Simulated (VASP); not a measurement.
# SrVO3 (Pm-3m) in VASP: a series of runs, part 2 of 2

VASP 6.6.1.

### Step 3. Single point, PBE

INCAR reads:

```
PREC     = Accurate       # precision mode
ENCUT    = 600            # plane-wave cutoff, eV
EDIFF    = 1E-6           # SCF threshold, eV
ISMEAR   = 0              # smearing method
SIGMA    = 0.1            # smearing width, eV
LREAL    = False          # projectors in reciprocal space
LASPH    = True           # aspherical terms in the spheres
NELM     = 120            # most SCF steps
ALGO     = Normal         # electronic algorithm
ISIF     = 2              # what is computed and relaxed
LWAVE    = False          # write WAVECAR
LCHARG   = False          # write CHGCAR
GGA      = PE             # functional
NBANDS   = 28             # bands
GGA_COMPAT= False
```

KPOINTS reads:

```
regular mesh
0
Gamma
  10 10 10
```

POSCAR reads:

```
SrVO3
1.0
    3.8582458498      0.0000000000      0.0000000000
    0.0000000000      3.8582458498      0.0000000000
    0.0000000000      0.0000000000      3.8582458498
Sr V O
1 1 3
Direct
    0.0000000000      0.0000000000      0.0000000000
    0.5000000000      0.5000000000      0.5000000000
    0.5000000000      0.5000000000      0.0000000000
    0.0000000000      0.5000000000      0.5000000000
    0.5000000000      0.0000000000      0.5000000000
```

Potentials or basis: VASP PAW PBE potentials, release 64 (Sr_sv, V_sv, O).

Started as:

```sh
cat potpaw_PBE.64/Sr_sv/POTCAR potpaw_PBE.64/V_sv/POTCAR potpaw_PBE.64/O/POTCAR > POTCAR
mpirun -np 1 vasp_std > vasp.out
```

OUTCAR:

```text
PREC = Accurate
   ENCUT = 600
   EDIFF = 1E-6
   ISMEAR = 0
   LREAL = False
   LASPH = True
   NELM = 120
   ISIF = 2
   GGA = PE

 ion  position               nearest neighbor table
   1  0.000  0.000  0.000-   3 2.73   4 2.73   5 2.73   4 2.73   5 2.73   3 2.73   4 2.73   4 2.73
                             3 2.73   5 2.73   5 2.73   3 2.73   2 3.34   2 3.34   2 3.34   2 3.34
   2  0.500  0.500  0.500-   3 1.93   4 1.93   5 1.93   3 1.93   5 1.93   4 1.93   1 3.34   1 3.34
                             1 3.34   1 3.34   1 3.34   1 3.34   1 3.34   1 3.34
   3  0.500  0.500  0.000-   2 1.93   2 1.93   1 2.73   1 2.73   1 2.73   1 2.73
   4  0.000  0.500  0.500-   2 1.93   2 1.93   1 2.73   1 2.73   1 2.73   1 2.73
   5  0.500  0.000  0.500-   2 1.93   2 1.93   1 2.73   1 2.73   1 2.73   1 2.73

  LATTYP: Found a simple cubic cell.
 ALAT       =     3.8582458498

  Lattice vectors:

 A1 = (   3.8582458498,   0.0000000000,   0.0000000000)
 A2 = (   0.0000000000,   3.8582458498,   0.0000000000)
 A3 = (   0.0000000000,   0.0000000000,   3.8582458498)

Analysis of symmetry for initial positions (statically):
=====================================================================
 Subroutine PRICEL returns:
 Original cell was already a primitive cell.

[... 181 lines left out ...]
 Fermi energy:         6.1286337050

 k-point     1 :       0.0000    0.0000    0.0000
  band No.  band energies     occupation
      1     -59.7132      2.00000
      2     -33.5413      2.00000
      3     -33.5413      2.00000
      4     -33.5413      2.00000
      5     -28.4155      2.00000
      6     -13.5287      2.00000
[... 733 lines left out ...]
     27      11.3304      0.00000
     28      12.5132      0.00000

 [... further k-points ...]

------------------------ aborting loop because EDIFF is reached ----------------------------------------

  FORCE on cell =-STRESS in cart. coord.  units (eV):
  Direction    XX          YY          ZZ          XY          YZ          ZX
  --------------------------------------------------------------------------------------
  -------------------------------------------------------------------------------------
  Total        0.2364342      0.2364342      0.2364342      0.0000000      0.0000000     -0.0000000
  in kB        6.5955530      6.5955530      6.5955530      0.0000000      0.0000000     -0.0000000
  external PRESSURE =       6.5955530 kB  Pullay stress =       0.0000000 kB

 VOLUME and BASIS-vectors are now :
 -----------------------------------------------------------------------------
  energy-cutoff  :      600.00
  volume of cell :       57.43
      direct lattice vectors                 reciprocal lattice vectors
     3.858245850  0.000000000  0.000000000     0.259185142  0.000000000  0.000000000
     0.000000000  3.858245850  0.000000000     0.000000000  0.259185142  0.000000000
     0.000000000  0.000000000  3.858245850     0.000000000  0.000000000  0.259185142

 POSITION                                       TOTAL-FORCE (eV/Angst)
 -----------------------------------------------------------------------------------
      0.00000      0.00000      0.00000         0.000000      0.000000      0.000000
      1.92912      1.92912      1.92912         0.000000      0.000000      0.000000
      1.92912      1.92912      0.00000         0.000000      0.000000      0.000000
      0.00000      1.92912      1.92912         0.000000      0.000000      0.000000
      1.92912      0.00000      1.92912         0.000000      0.000000      0.000000
 -----------------------------------------------------------------------------------
    total drift:                                0.000000     -0.000000     -0.000000

  FREE ENERGIE OF THE ION-ELECTRON SYSTEM (eV)
  ---------------------------------------------------
  free  energy   TOTEN  =       -39.2828792975 eV

  energy  without entropy=      -39.2676550713  energy(sigma->0) =      -39.27526718
```

OSZICAR:

```text
N       E                     dE             d eps       ncg     rms          rms(c)
DAV:   1     0.460538772264E+03    0.46054E+03   -0.25470E+04  3136   0.170E+03
DAV:   2    -0.206351278153E+02   -0.48117E+03   -0.46621E+03  3684   0.461E+02
DAV:   3    -0.489852379007E+02   -0.28350E+02   -0.28135E+02  3404   0.119E+02
DAV:   4    -0.498296925984E+02   -0.84445E+00   -0.84084E+00  5464   0.171E+01
DAV:   5    -0.498360076733E+02   -0.63151E-02   -0.63080E-02  3756   0.140E+00    0.366E+01
DAV:   6    -0.410125280553E+02    0.88235E+01   -0.71982E+01  3688   0.640E+01    0.182E+01
DAV:   7    -0.400452606276E+02    0.96727E+00   -0.26670E+01  3488   0.470E+01    0.172E+01
DAV:   8    -0.393448310440E+02    0.70043E+00   -0.19559E+00  3660   0.123E+01    0.692E+00
DAV:   9    -0.393347207536E+02    0.10110E-01   -0.73489E-01  4120   0.716E+00    0.242E+00
DAV:  10    -0.392831150171E+02    0.51606E-01   -0.26483E-01  3404   0.504E+00    0.608E-01
DAV:  11    -0.392863048526E+02   -0.31898E-02   -0.26463E-02  3772   0.149E+00    0.721E-01
DAV:  12    -0.392828534695E+02    0.34514E-02   -0.12309E-02  3560   0.109E+00    0.464E-02
DAV:  13    -0.392829071156E+02   -0.53646E-04   -0.62197E-04  3512   0.154E-01    0.448E-02
DAV:  14    -0.392828800977E+02    0.27018E-04   -0.61011E-05  4308   0.606E-02    0.126E-02
DAV:  15    -0.392828812597E+02   -0.11620E-05   -0.29497E-05  4136   0.404E-02    0.122E-02
DAV:  16    -0.392828793833E+02    0.18764E-05   -0.71006E-06  3056   0.231E-02    0.266E-03
DAV:  17    -0.392828792975E+02    0.85852E-07   -0.47842E-07  1920   0.554E-03
   1 F= -.39282879E+02 E0= -.39275267E+02  d E =-.152242E-01
```

Run time: 94 s. Hardware: 1 thread of Intel Xeon (Emerald Rapids), shared host; peak memory 0.25 GiB.

Results:

* Free energy: -39.2829 eV
* Pressure: 0.7 GPa
* Band gap on the k mesh: zero (an odd number of electrons rules out a gap without spin polarisation)

Caveat: an odd number of electrons without spin polarisation forces a metal; a magnetic or distorted state may lie lower; the run has no spin polarisation; semilocal functionals often make such compounds metallic where correlation or magnetic order opens a gap, which also shifts bond lengths. With open d or f shells a metallic result of PBE can be an artefact of self-interaction; +U or a hybrid may open a gap.
